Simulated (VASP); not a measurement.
# C in VASP: single point with PBEsol+D3(BJ)

Aim: the single point of C with PBEsol+D3(BJ).

Everything below comes from runs of VASP 6.6.1. Logs are shortened: lines on timing, memory, paths and dates and some standing lists are left out, and cuts for length are marked.

## Step 1: The cell of the first run

The cell holds a slab with vacuum, 2 atoms: a = 2.459 Å, b = 2.459 Å, c = 20.860 Å, α = 90.00°, β = 90.00°, γ = 120.00°.

## Step 2: Single point, PBEsol+D3(BJ)

INCAR reads:

```
PREC = Accurate
ENCUT = 520
EDIFF = 1E-6
ISMEAR = 0
SIGMA = 0.04
LREAL = False
LASPH = True
NELM = 120
ALGO = Normal
ISIF = 2
LWAVE = False
LCHARG = False
LDIPOL = True
IDIPOL = 3
DIPOL = 0.5 0.5 0.677
GGA = PS
IVDW = 12
NBANDS = 11
GGA_COMPAT = False
NELMDL = -8
```

KPOINTS reads:

```
regular mesh
0
Gamma
  15 15 1
```

POSCAR reads:

```
C
1.0
    2.4585559939      0.0000000000      0.0000000000
   -1.2292779969      2.1291719473      0.0000000000
    0.0000000000      0.0000000000     20.8604451968
C
2
Direct
    1.0000000000      0.0000000000      0.6765708560
    0.6666666667      0.3333333333      0.6765695440
```

Potentials or basis: VASP PAW PBE potentials, release 64 (C).

Started as:

```console
$ cat potpaw_PBE.64/C/POTCAR > POTCAR
$ mpirun -np 1 vasp_std > vasp.out
```

OUTCAR:

```text
PREC = Accurate
   ENCUT = 520
   EDIFF = 1E-6
   ISMEAR = 0
   LREAL = False
   LASPH = True
   NELM = 120
   ISIF = 2
   GGA = PS
   IVDW = 12
   NELMDL = -8
 IVDW          = 12

 ion  position               nearest neighbor table
   1  0.000  0.000  0.677-   2 1.42   2 1.42   2 1.42
   2  0.667  0.333  0.677-   1 1.42   1 1.42   1 1.42

  LATTYP: Found a hexagonal cell.
 ALAT       =     2.4585559939
 C/A-ratio  =     8.4848363220

  Lattice vectors:

 A1 = (   2.4585559939,   0.0000000000,   0.0000000000)
 A2 = (  -1.2292779969,   2.1291719473,   0.0000000000)
 A3 = (   0.0000000000,   0.0000000000,  20.8604451968)

Analysis of symmetry for initial positions (statically):
=====================================================================
 Subroutine PRICEL returns:
 Original cell was already a primitive cell.

 Routine SETGRP: Setting up the symmetry group for a
 hexagonal supercell.

 Subroutine GETGRP returns: Found 24 space group operations
 (whereof  6 operations were pure point group operations)
 out of a pool of 24 trial point group operations.

The static configuration has the point symmetry C_3v.
 The point group associated with its full space group is D_6h.

Analysis of symmetry for dynamics (positions and initial velocities):
=====================================================================
 Subroutine PRICEL returns:
 Original cell was already a primitive cell.

 Routine SETGRP: Setting up the symmetry group for a
 hexagonal supercell.

 Subroutine GETGRP returns: Found 24 space group operations
 (whereof  6 operations were pure point group operations)
 out of a pool of 24 trial point group operations.

The dynamic configuration has the point symmetry C_3v.
 The point group associated with its full space group is D_6h.

 Subroutine INISYM returns: Found 24 space group operations
 (whereof  6 operations are pure point group operations),
 and found     1 'primitive' translations

----------------------------------------------------------------------------------------

                                     Primitive cell

  volume of cell :     109.1979

  direct lattice vectors                    reciprocal lattice vectors
     2.458555994  0.000000000  0.000000000     0.406742821  0.234833077  0.000000000
    -1.229277997  2.129171947  0.000000000     0.000000000  0.469666154  0.000000000
     0.000000000  0.000000000 20.860445197     0.000000000  0.000000000  0.047937615

  length of vectors
     2.458555994  2.458555994 20.860445197     0.469666154  0.469666154  0.047937615

  position of ions in fractional coordinates (direct lattice)
     0.000000000  0.000000000  0.676570856
     0.666666667  0.333333333  0.676569544

  ion indices of the primitive-cell ions
   primitive index   ion index
                 1           1
                 2           2

----------------------------------------------------------------------------------------

 KPOINTS: regular mesh

Automatic generation of k-mesh.
 Grid dimensions read from file:
 generate k-points for:   15   15    1

 Generating k-lattice:

  Cartesian coordinates                     Fractional coordinates (reciprocal lattice)
     0.027116188  0.015655538  0.000000000     0.066666667  0.000000000  0.000000000
     0.000000000  0.031311077  0.000000000     0.000000000  0.066666667  0.000000000
     0.000000000  0.000000000  0.047937615     0.000000000  0.000000000  1.000000000

  Length of vectors
     0.031311077  0.031311077  0.047937615

  Shift w.r.t. Gamma in fractional coordinates (k-lattice)
     0.000000000  0.000000000  0.000000000

 Subroutine IBZKPT returns following result:
 ===========================================

 Found     27 irreducible k-points:

 Following reciprocal coordinates:
            Coordinates               Weight
  0.000000  0.000000  0.000000      1.000000
  0.066667 -0.000000  0.000000      6.000000
  0.133333 -0.000000  0.000000      6.000000
  0.200000 -0.000000  0.000000      6.000000
  0.266667 -0.000000  0.000000      6.000000
  0.333333 -0.000000  0.000000      6.000000
[... 16 lines left out ...]
  0.333333  0.200000  0.000000     12.000000
  0.400000  0.200000  0.000000      6.000000
 [... further k-points ...]
   k-points           NKPTS =     27   k-points in BZ     NKDIM =     27   number of bands    NBANDS=     11
   number of dos      NEDOS =    301   number of ions     NIONS =      2
   total plane-waves  NPLWV =  51840
   dimension x,y,z NGX =    18 NGY =   18 NGZ =  160
   dimension x,y,z NGXF=    36 NGYF=   36 NGZF=  320
   ions per type =               2
   NGX,Y,Z   is equivalent  to a cutoff of  12.17, 12.17, 12.75 a.u.
   NGXF,Y,Z  is equivalent  to a cutoff of  24.34, 24.34, 25.50 a.u.
 SYSTEM =  unknown system
   PREC   = accura    normal or accurate (medium, high low for compatibility)
   ISTART =      0    job   : 0-new  1-cont  2-samecut
   ICHARG =      2    charge: 1-file 2-atom 10-const
   ISPIN  =      1    spin polarized calculation?
   LNONCOLLINEAR =      F non collinear calculations
   LSORBIT =      F    spin-orbit coupling
   LASPH  =      T    aspherical Exc in radial PAW
   ENCUT  =  520.0 eV  38.22 Ry    6.18 a.u.   4.57  4.57 38.79*2*pi/ulx,y,z
   NELM   =    120;   NELMIN=  2; NELMDL= -8     # of ELM steps
   EDIFF  = 0.1E-05   stopping-criterion for ELM
   LREAL  =      F    real-space projection
   EDIFFG = 0.1E-04   stopping-criterion for IOM
   NSW    =      0    number of steps for IOM
   IBRION =     -1    ionic relax: 0-MD 1-quasi-New 2-CG
   NFREE  =      0    steps in history (QN), initial steepest desc. (CG)
   ISIF   =      2    stress and relaxation
   ISYM   =      2    0-nonsym 1-usesym 2-fastsym
   POTIM  = 0.5000    time-step for ionic-motion
   TEBEG  =    0.0;   TEEND  =   0.0 temperature during run
   PSTRESS=    0.0 pullay stress
   NELECT =       8.0000    total number of electrons
   NUPDOWN=      -1.0000    fix difference up-down
   EMIN   =  10.00;   EMAX   =-10.00  energy-range for DOS
   EFERMI =   0.00;   METHOD = LEGACY
   ISMEAR =     0;   SIGMA  =   0.04  broadening in eV -4-tet -1-fermi 0-gaus
   EFERMI_NEDOS =   21; number of points for ismear=-14 and -15
   IALGO  =     38    algorithm
   IMIX   =      4    mixing-type and parameters
     AMIX     =   0.40;   BMIX     =  1.00
     AMIX_MAG =   1.60;   BMIX_MAG =  1.00
  volume/ion in A,a.u.               =      54.60       368.45
  Fermi-wavevector in a.u.,A,eV,Ry     =   0.685015  1.294490  6.384472  0.469245
  Thomas-Fermi vector in A             =   1.764834
   LORBIT       =      0    0 simple, 1 ext, 2 COOP (PROOUT), +10 PAW based schemes
   GGA     = PS    functional components
   LHFCALC =     F    Hartree Fock is set to
   AEXX    =    0.0000 exact exchange contribution
   IVDW    =    12    specifies the selected vdW correction
   LEPSILON=     F    determine dielectric tensor
   LRPA    =     F    only Hartree local field effects (RPA)
 non-spin polarized calculation
 Gauss-broadening in eV      SIGMA  =   0.04
  energy-cutoff  :      520.00
  volume of cell :      109.20
 maximum number of plane-waves:      2979
   NGX =  9   NGY =  9   NGZ = 77

 dipolmoment           0.000000      0.000000     -0.000001 electrons x Angstroem

 number of electron       7.9999998 magnetization

 dipolmoment           0.000000      0.000000      0.000050 electrons x Angstroem

 Free energy of the ion-electron system (eV)
  ---------------------------------------------------
  ext. energy  EPLUGINS =         0.00000000
  ---------------------------------------------------
  free energy    TOTEN  =       -19.28061443 eV

  energy without entropy =      -19.28021322  energy(sigma->0) =      -19.28041382

 E-fermi :  -2.8551     XC(G=0):  -2.0982

 val. band max:       -2.8550551268   @ k =   0.3333   0.3333   0.0000
 cond. band min:      -2.8550550714   @ k =   0.3333   0.3333   0.0000
 fundamental gap:      0.0000000554
 Fermi energy:        -2.8550550992

 k-point     1 :       0.0000    0.0000    0.0000
  band No.  band energies     occupation
      1     -22.4120      2.00000
      2     -10.5650      2.00000
      3      -5.8578      2.00000
      4      -5.8578      2.00000
      5       0.5199      0.00000
      6       1.3072      0.00000
      7       1.5384      0.00000
      8       2.4425      0.00000
      9       2.7784      0.00000
     10       4.3494      0.00000
     11       4.9009      0.00000

 k-point     2 :       0.0667   -0.0000    0.0000
  band No.  band energies     occupation
      1     -22.3063      2.00000
      2     -10.4383      2.00000
      3      -6.2834      2.00000
      4      -6.0840      2.00000
      5       0.6630      0.00000
      6       1.4527      0.00000
      7       1.6854      0.00000
      8       2.5882      0.00000
      9       2.9238      0.00000
     10       4.4940      0.00000
     11       5.0397      0.00000

 k-point     3 :       0.1333   -0.0000    0.0000
  band No.  band energies     occupation
      1     -21.9901      2.00000
      2     -10.0602      2.00000
      3      -7.4152      2.00000
      4      -6.6561      2.00000
      5       1.0923      0.00000
      6       1.8887      0.00000
      7       2.1266      0.00000
      8       3.0251      0.00000
      9       3.3600      0.00000
     10       4.9265      0.00000
     11       5.4114      0.00000
[... 267 lines left out ...]
 k-point    23 :       0.3333    0.2000    0.0000
  band No.  band energies     occupation
      1     -17.4492      2.00000
      2     -14.5003      2.00000
      3     -11.6046      2.00000
      4      -5.0297      2.00000
      5      -0.8084      0.00000
      6       7.4344      0.00000
      7       7.9356      0.00000
      8       8.1135      0.00000
      9       8.7424      0.00000
     10       9.1710      0.00000
     11       9.8869      0.00000

 k-point    24 :       0.4000    0.2000    0.0000
  band No.  band energies     occupation
      1     -16.4886      2.00000
      2     -15.5729      2.00000
      3     -11.7362      2.00000
      4      -4.3698      2.00000
      5      -1.5582      0.00000
      6       8.0365      0.00000
      7       8.4533      0.00000
      8       9.1872      0.00000
      9       9.3978      0.00000
     10      10.4559      0.00000
     11      10.7854      0.00000

 [... further k-points ...]

------------------------ aborting loop because EDIFF is reached ----------------------------------------

 vacuum level on the upper side and lower side of the slab       (xc-potential included)        -0.228        -0.229

 Edisp (eV)   -0.09826

 E8    (eV) :    -0.0506

  FORCE on cell =-STRESS in cart. coord.  units (eV):
  Direction    XX          YY          ZZ          XY          YZ          ZX
  --------------------------------------------------------------------------------------
  -------------------------------------------------------------------------------------
  Total       0.11439     0.11439    -0.01071     0.00000    -0.00000     0.00000
  in kB       1.67841     1.67841    -0.15721     0.00000    -0.00000     0.00000
  external pressure =        1.07 kB  Pullay stress =        0.00 kB

 VOLUME and BASIS-vectors are now :
 -----------------------------------------------------------------------------
  energy-cutoff  :      520.00
  volume of cell :      109.20
      direct lattice vectors                 reciprocal lattice vectors
     2.458555994  0.000000000  0.000000000     0.406742821  0.234833077  0.000000000
    -1.229277997  2.129171947  0.000000000     0.000000000  0.469666154  0.000000000
     0.000000000  0.000000000 20.860445197     0.000000000  0.000000000  0.047937615

 POSITION                                       TOTAL-FORCE (eV/Angst)
 -----------------------------------------------------------------------------------
      0.00000      0.00000     14.11357         0.000000      0.000000     -0.000000
      1.22928      0.70972     14.11354        -0.000000      0.000000      0.000000
 -----------------------------------------------------------------------------------
    total drift:                               -0.000000      0.000000      0.012203

  FREE ENERGIE OF THE ION-ELECTRON SYSTEM (eV)
  ---------------------------------------------------
  free  energy   TOTEN  =       -19.3788718642 eV

  energy  without entropy=      -19.3784706628  energy(sigma->0) =      -19.37867126

 vacuum level on the upper side and lower side of the slab         1.330         1.328
```

Run time: 91 s. Hardware: 1 thread of Intel Xeon 8481C, shared host; peak memory 0.22 GiB.

What came out:

```yaml
Free_energy: -19.3789 eV
Band_gap_on_the_k_mesh: zero (filled and empty bands touch)
Dispersion_energy_per_atom: -0.049 eV
```

Caveat: the PAW data sets were made with another functional, which shifts forces and pressure a little.
